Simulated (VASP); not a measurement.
A run of VASP 6.6.1:

POSCAR

```
Ge3Pd
1.0
    4.1420230000      0.0000000000      0.0000000000
    0.0000000000      4.1420230000      0.0000000000
    0.0000000000      0.0000000000      4.1420230000
Ge Pd
3 1
Direct
    0.0000000000      0.5000000000      0.5000000000
    0.5000000000      0.0000000000      0.5000000000
    0.5000000000      0.5000000000      0.0000000000
    0.0000000000      0.0000000000      0.0000000000
```

INCAR.step1

```
SYSTEM = Ge3Pd
ALGO = Normal
EDIFF = 1E-6
ENCUT = 410
GGA = PE
GGA_COMPAT = .FALSE.
ISIF = 2
ISMEAR = -1
LASPH = .TRUE.
LCHARG = .TRUE.
LMAXMIX = 4
LORBIT = 11
LREAL = .FALSE.
LWAVE = .FALSE.
NBANDS = 34
NEDOS = 2001
NELM = 120
PREC = Accurate
SIGMA = 0.1
```

The input KPOINTS.step1:

```
k-points
0
G
  6 6 6
  0 0 0
```

The input INCAR.step2:

```
SYSTEM = Ge3Pd
ALGO = Normal
EDIFF = 1E-6
ENCUT = 410
GGA = PE
GGA_COMPAT = .FALSE.
ICHARG = 11
ISIF = 2
ISMEAR = -5
LASPH = .TRUE.
LCHARG = .FALSE.
LMAXMIX = 4
LORBIT = 11
LREAL = .FALSE.
LWAVE = .FALSE.
NBANDS = 34
NEDOS = 1001
NELM = 120
PREC = Accurate
SIGMA = 0.1
```

File KPOINTS.step2:

```
k-points
0
G
  9 9 9
  0 0 0
```

Potentials or basis: VASP PAW PBE potentials, release 64 (Ge_d, Pd).

The run is started by

```sh
$ cat potpaw_PBE.64/Ge_d/POTCAR potpaw_PBE.64/Pd/POTCAR > POTCAR
$ cp INCAR.step1 INCAR
$ cp KPOINTS.step1 KPOINTS
$ mpirun -np 1 vasp_std > vasp.out
$ cp INCAR.step2 INCAR
$ cp KPOINTS.step2 KPOINTS
$ mpirun -np 1 vasp_std > vasp.out
```

Hardware: 1 thread of Intel Xeon 8481C, on a shared host.

Problem. How long does it take, and how much memory?

Solution. Wall time 42 s on 1 thread of Intel Xeon 8481C (shared host), peak memory 0.18 GiB. Counts: k points 35.
